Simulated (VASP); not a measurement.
# Si (Imma) in VASP: electric field gradients with LDA

Aim: the electric field gradients of Si with LDA.

Everything below comes from runs of VASP 6.6.1. Logs are shortened: lines on timing, memory, paths and dates and some standing lists are left out, and cuts for length are marked.

## 1. The cell of the first run

It takes space group Imma (No. 74, orthorhombic). The conventional cell has a = 4.637 Å, b = 4.879 Å, c = 2.550 Å, α = 90.00°, β = 90.00°, γ = 90.00°. Within 3.4 Å of Si (site symmetry mm2) lie 10 Si at 2.46 to 3.33 Å.

## 2. Electric field gradients, LDA (equal xx and yy strain of +3 %)

INCAR reads:

```
PREC = Accurate
ENCUT = 520
EDIFF = 1E-8
ISMEAR = -1
SIGMA = 0.05
LREAL = False
LASPH = True
NELM = 80
ALGO = Normal
ISIF = 2
LWAVE = False
LCHARG = False
GGA = CA
LEFG = True
NBANDS = 11
```

KPOINTS reads:

```
Automatic mesh
0
Gamma
  16 16 16
```

POSCAR reads:

```
Si
1.0
   -2.3185300000      2.4395550000      1.2750000000
    2.3185300000     -2.4395550000      1.2750000000
    2.3185300000      2.4395550000     -1.2750000000
Si
2
Direct
    0.8070000000      0.5570000000      0.2500000000
    0.1930000000      0.4430000000      0.7500000000
```

Potentials or basis: VASP PAW LDA potentials, release 64 (Si).

Run with:

```
$ cat potpaw_LDA.64/Si/POTCAR > POTCAR
$ mpirun -np 1 vasp_std > vasp.out
```

OUTCAR:

```text
PREC = Accurate
   ENCUT = 520
   EDIFF = 1E-8
   ISMEAR = -1
   LREAL = False
   LASPH = True
   NELM = 80
   ISIF = 2
   GGA = CA

 ion  position               nearest neighbor table
   1  0.807  0.557  0.250-   2 2.46   2 2.46   2 2.52   2 2.52   2 2.80   2 2.80
   2  0.193  0.443  0.750-   1 2.46   1 2.46   1 2.52   1 2.52   1 2.80   1 2.80

  LATTYP: Found a body centered orthorhombic cell.
 ALAT       =     2.5500000000
 B/A-ratio  =     1.8184549020
 C/A-ratio  =     1.9133764706

  Lattice vectors:

 A1 = (   2.3185300000,  -2.4395550000,   1.2750000000)
 A2 = (  -2.3185300000,  -2.4395550000,  -1.2750000000)
 A3 = (   2.3185300000,   2.4395550000,  -1.2750000000)

Analysis of symmetry for initial positions (statically):
=====================================================================
 Subroutine PRICEL returns:
 Original cell was already a primitive cell.

 Routine SETGRP: Setting up the symmetry group for a
 body centered orthorhombic supercell.

 Subroutine GETGRP returns: Found  8 space group operations
 (whereof  4 operations were pure point group operations)
 out of a pool of  8 trial point group operations.

The static configuration has the point symmetry C_2h.
 The point group associated with its full space group is D_2h.

Analysis of symmetry for dynamics (positions and initial velocities):
=====================================================================
 Subroutine PRICEL returns:
 Original cell was already a primitive cell.

 Routine SETGRP: Setting up the symmetry group for a
 body centered orthorhombic supercell.

 Subroutine GETGRP returns: Found  8 space group operations
 (whereof  4 operations were pure point group operations)
 out of a pool of  8 trial point group operations.

The dynamic configuration has the point symmetry C_2h.
 The point group associated with its full space group is D_2h.

 Subroutine INISYM returns: Found  8 space group operations
 (whereof  4 operations are pure point group operations),
 and found     1 'primitive' translations

----------------------------------------------------------------------------------------

                                     Primitive cell

  volume of cell :      28.8465

  direct lattice vectors                    reciprocal lattice vectors
    -2.318530000  2.439555000  1.275000000     0.000000000  0.204955412  0.392156863
     2.318530000 -2.439555000  1.275000000     0.215653884  0.000000000  0.392156863
     2.318530000  2.439555000 -1.275000000     0.215653884  0.204955412  0.000000000

  length of vectors
     3.598976932  3.598976932  3.598976932     0.442485848  0.447541733  0.297511880

  position of ions in fractional coordinates (direct lattice)
     0.807000000  0.557000000  0.250000000
     0.193000000  0.443000000  0.750000000

  ion indices of the primitive-cell ions
   primitive index   ion index
                 1           1
                 2           2

----------------------------------------------------------------------------------------

 KPOINTS: Automatic mesh

Automatic generation of k-mesh.
 Grid dimensions read from file:
 generate k-points for:   16   16   16

 Generating k-lattice:

  Cartesian coordinates                     Fractional coordinates (reciprocal lattice)
     0.000000000  0.012809713  0.024509804     0.062500000  0.000000000  0.000000000
     0.013478368  0.000000000  0.024509804     0.000000000  0.062500000  0.000000000
     0.013478368  0.012809713  0.000000000     0.000000000  0.000000000  0.062500000

  Length of vectors
     0.027655366  0.027971358  0.018594492

  Shift w.r.t. Gamma in fractional coordinates (k-lattice)
     0.000000000  0.000000000  0.000000000

 Subroutine IBZKPT returns following result:
 ===========================================

 Found    621 irreducible k-points:

 Following reciprocal coordinates:
            Coordinates               Weight
  0.000000  0.000000  0.000000      1.000000
  0.062500  0.000000  0.000000      4.000000
  0.125000  0.000000  0.000000      4.000000
  0.187500  0.000000 -0.000000      4.000000
  0.250000  0.000000  0.000000      4.000000
  0.312500  0.000000  0.000000      4.000000
[... 16 lines left out ...]
 -0.187500  0.062500  0.000000      8.000000
 -0.125000  0.062500  0.000000      8.000000
 [... further k-points ...]
   k-points           NKPTS =    621   k-points in BZ     NKDIM =    621   number of bands    NBANDS=     11
   number of dos      NEDOS =    301   number of ions     NIONS =      2
   total plane-waves  NPLWV =  21952
   dimension x,y,z NGX =    28 NGY =   28 NGZ =   28
   dimension x,y,z NGXF=    56 NGYF=   56 NGZF=   56
   ions per type =               2
   NGX,Y,Z   is equivalent  to a cutoff of  12.93, 12.93, 12.93 a.u.
   NGXF,Y,Z  is equivalent  to a cutoff of  25.87, 25.87, 25.87 a.u.
 SYSTEM =  unknown system
   PREC   = accura    normal or accurate (medium, high low for compatibility)
   ISTART =      0    job   : 0-new  1-cont  2-samecut
   ICHARG =      2    charge: 1-file 2-atom 10-const
   ISPIN  =      1    spin polarized calculation?
   LNONCOLLINEAR =      F non collinear calculations
   LSORBIT =      F    spin-orbit coupling
   LASPH  =      T    aspherical Exc in radial PAW
   ENCUT  =  520.0 eV  38.22 Ry    6.18 a.u.   6.69  6.69  6.69*2*pi/ulx,y,z
   NELM   =     80;   NELMIN=  2; NELMDL= -5     # of ELM steps
   EDIFF  = 0.1E-07   stopping-criterion for ELM
   LREAL  =      F    real-space projection
   EDIFFG = 0.1E-06   stopping-criterion for IOM
   NSW    =      0    number of steps for IOM
   IBRION =     -1    ionic relax: 0-MD 1-quasi-New 2-CG
   NFREE  =      0    steps in history (QN), initial steepest desc. (CG)
   ISIF   =      2    stress and relaxation
   ISYM   =      2    0-nonsym 1-usesym 2-fastsym
   POTIM  = 0.5000    time-step for ionic-motion
   TEBEG  =    0.0;   TEEND  =   0.0 temperature during run
   PSTRESS=    0.0 pullay stress
   NELECT =       8.0000    total number of electrons
   NUPDOWN=      -1.0000    fix difference up-down
   EMIN   =  10.00;   EMAX   =-10.00  energy-range for DOS
   EFERMI =   0.00;   METHOD = LEGACY
   ISMEAR =    -1;   SIGMA  =   0.05  broadening in eV -4-tet -1-fermi 0-gaus
   EFERMI_NEDOS =   21; number of points for ismear=-14 and -15
   IALGO  =     38    algorithm
   IMIX   =      4    mixing-type and parameters
     AMIX     =   0.40;   BMIX     =  1.00
     AMIX_MAG =   1.60;   BMIX_MAG =  1.00
  volume/ion in A,a.u.               =      14.42        97.33
  Fermi-wavevector in a.u.,A,eV,Ry     =   1.067596  2.017464 15.507397  1.139761
  Thomas-Fermi vector in A             =   2.203218
   LORBIT       =      0    0 simple, 1 ext, 2 COOP (PROOUT), +10 PAW based schemes
   GGA     = CA    functional components
   LHFCALC =     F    Hartree Fock is set to
   AEXX    =    0.0000 exact exchange contribution
   IVDW    =     0    specifies the selected vdW correction
   LEPSILON=     F    determine dielectric tensor
   LRPA    =     F    only Hartree local field effects (RPA)
 non-spin polarized calculation
  energy-cutoff  :      520.00
  volume of cell :       28.85
 maximum number of plane-waves:       793
   NGX = 13   NGY = 13   NGZ = 13

 number of electron       8.0000000 magnetization

 Free energy of the ion-electron system (eV)
  ---------------------------------------------------
  ext. energy  EPLUGINS =         0.00000000
  ---------------------------------------------------
  free energy    TOTEN  =       -11.48141298 eV

  energy without entropy =      -11.47523050  energy(sigma->0) =      -11.47832174

 E-fermi :   9.8560     XC(G=0): -11.2131

 val. band max:        9.8497641391   @ k =   0.1250   0.0625   0.0625
 cond. band min:       9.8565125807   @ k =  -0.2500  -0.2500   0.0625
 fundamental gap:      0.0067484417
 Fermi energy:         9.8559714648

 k-point     1 :       0.0000    0.0000    0.0000
  band No.  band energies     occupation
      1      -4.3615      2.00000
      2       6.8360      2.00000
      3       7.3614      2.00000
      4       7.5080      2.00000
      5      11.1443      0.00000
      6      17.4763      0.00000
      7      18.0382      0.00000
      8      19.5701      0.00000
      9      19.7608      0.00000
     10      20.4986      0.00000
     11      21.3595      0.00000

 k-point     2 :       0.0625    0.0000    0.0000
  band No.  band energies     occupation
      1      -4.2513      2.00000
      2       6.8145      2.00000
      3       6.8329      2.00000
      4       8.2191      2.00000
      5      11.3765      0.00000
      6      16.5289      0.00000
      7      18.3110      0.00000
      8      18.6639      0.00000
      9      19.3291      0.00000
     10      20.0824      0.00000
     11      22.2001      0.00000

 k-point     3 :       0.1250    0.0000    0.0000
  band No.  band energies     occupation
      1      -3.9213      2.00000
      2       6.4316      2.00000
      3       6.7867      2.00000
      4       9.1458      2.00000
      5      12.0348      0.00000
      6      15.3140      0.00000
      7      16.1323      0.00000
      8      17.9188      0.00000
      9      18.3448      0.00000
     10      19.8902      0.00000
     11      21.1718      0.00000

 k-point     4 :       0.1875    0.0000   -0.0000
  band No.  band energies     occupation
      1      -3.3728      2.00000
      2       6.2284      2.00000
      3       6.8231      2.00000
      4      10.0764      0.02408
      5      13.0391      0.00000
      6      13.9248      0.00000
      7      14.0906      0.00000
      8      16.7260      0.00000
      9      16.7574      0.00000
     10      18.7285      0.00000
     11      21.9357      0.00000
[... 239 lines left out ...]
 k-point    22 :      -0.2500    0.0625    0.0000
  band No.  band energies     occupation
      1      -3.1842      2.00000
      2       5.2332      2.00000
      3       6.8928      2.00000
      4      10.5623      0.00000
      5      13.2876      0.00000
      6      13.5266      0.00000
      7      14.1798      0.00000
      8      16.1677      0.00000
      9      17.2358      0.00000
     10      19.4077      0.00000
     11      21.2006      0.00000

 k-point    23 :      -0.1875    0.0625    0.0000
  band No.  band energies     occupation
      1      -3.7787      2.00000
      2       5.3570      2.00000
      3       6.9087      2.00000
      4       9.7679      1.70656
      5      12.8191      0.00000
      6      14.3613      0.00000
      7      15.8166      0.00000
      8      17.6450      0.00000
      9      18.4940      0.00000
     10      20.3273      0.00000
     11      21.3830      0.00000

 k-point    24 :      -0.1250    0.0625    0.0000
  band No.  band energies     occupation
      1      -4.1551      2.00000
      2       5.6570      2.00000
      3       7.0362      2.00000
      4       8.8956      2.00000
      5      11.9843      0.00000
      6      15.4445      0.00000
      7      18.0391      0.00000
      8      18.8387      0.00000
      9      19.3109      0.00000
     10      20.5368      0.00000
     11      22.2631      0.00000

 [... further k-points ...]

------------------------ aborting loop because EDIFF is reached ----------------------------------------

  FORCE on cell =-STRESS in cart. coord.  units (eV):
  Direction    XX          YY          ZZ          XY          YZ          ZX
  --------------------------------------------------------------------------------------
  -------------------------------------------------------------------------------------
  Total        0.3817827      0.1685784      0.6941030      0.0000000      0.0000000      0.0000000
  in kB       21.2047590      9.3630863     38.5514718      0.0000000      0.0000000      0.0000000
  external PRESSURE =      23.0397724 kB  Pullay stress =       0.0000000 kB

 VOLUME and BASIS-vectors are now :
 -----------------------------------------------------------------------------
  energy-cutoff  :      520.00
  volume of cell :       28.85
      direct lattice vectors                 reciprocal lattice vectors
    -2.318530000  2.439555000  1.275000000     0.000000000  0.204955412  0.392156863
     2.318530000 -2.439555000  1.275000000     0.215653884  0.000000000  0.392156863
     2.318530000  2.439555000 -1.275000000     0.215653884  0.204955412  0.000000000

 POSITION                                       TOTAL-FORCE (eV/Angst)
 -----------------------------------------------------------------------------------
      0.00000      1.21978      1.42035        -0.000000      0.000000      0.054892
      2.31853      1.21978     -0.14535         0.000000     -0.000000     -0.054892
 -----------------------------------------------------------------------------------
    total drift:                                0.000000     -0.000000     -0.000000

  FREE ENERGIE OF THE ION-ELECTRON SYSTEM (eV)
  ---------------------------------------------------
  free  energy   TOTEN  =       -11.4814129806 eV

  energy  without entropy=      -11.4752304980  energy(sigma->0) =      -11.47832174

 Electric field gradients (V/A^2)
---------------------------------------------------------------------
 ion       V_xx      V_yy      V_zz      V_xy      V_xz      V_yz
---------------------------------------------------------------------
   1      10.924   -21.854    10.930    -0.000    -0.000    -0.000
   2      10.924   -21.854    10.930    -0.000    -0.000    -0.000
---------------------------------------------------------------------

 Electric field gradients after diagonalization (V/A^2)
 (convention: |V_zz| > |V_xx| > |V_yy|)
----------------------------------------------------------------------
 ion       V_xx      V_yy      V_zz     asymmetry (V_yy - V_xx)/ V_zz
----------------------------------------------------------------------
   1      10.930    10.924   -21.854       0.000
   2      10.930    10.924   -21.854       0.000
----------------------------------------------------------------------

           NMR quadrupolar parameters

 Cq : quadrupolar parameter    Cq=e*Q*V_zz/h
 eta: asymmetry parameters     (V_yy - V_xx)/ V_zz
 Q  : nuclear electric quadrupole moment in mb (millibarn)
----------------------------------------------------------------------
 ion       Cq(MHz)       eta       Q (mb)
----------------------------------------------------------------------
   1      -0.053       0.000       1.000
   2      -0.053       0.000       1.000
----------------------------------------------------------------------
```

Wall time 1.9 min (1 thread of Intel Xeon 8481C, shared host); peak memory 0.26 GiB.

What came out:

| Quantity | Value |
| --- | --- |
| Free energy | -11.4814 eV |
| Pressure | 2.3 GPa |
| Largest force | 0.055 eV/Å |
| Band gap on the k mesh | zero (bands 4 and 5 overlap by 6.74 eV) |
| Largest electric field gradient by atom | Si -21.9 V/Å² |

Forces on the atoms (eV/Å):
```
Si   0.000  0.000  0.055
Si   0.000  0.000 -0.055
```

Electric field gradients, principal values (V/Å²):
```csv
atom,least,middle,greatest (by size)
1 Si,10.924,10.930,-21.854
2 Si,10.924,10.930,-21.854
```

Caveat: the cell differs from its parent crystal (equal xx and yy strain of +3 %); without QUAD_EFG the Cq values of the log hold for a quadrupole moment of 1 mb, not for the nuclei.
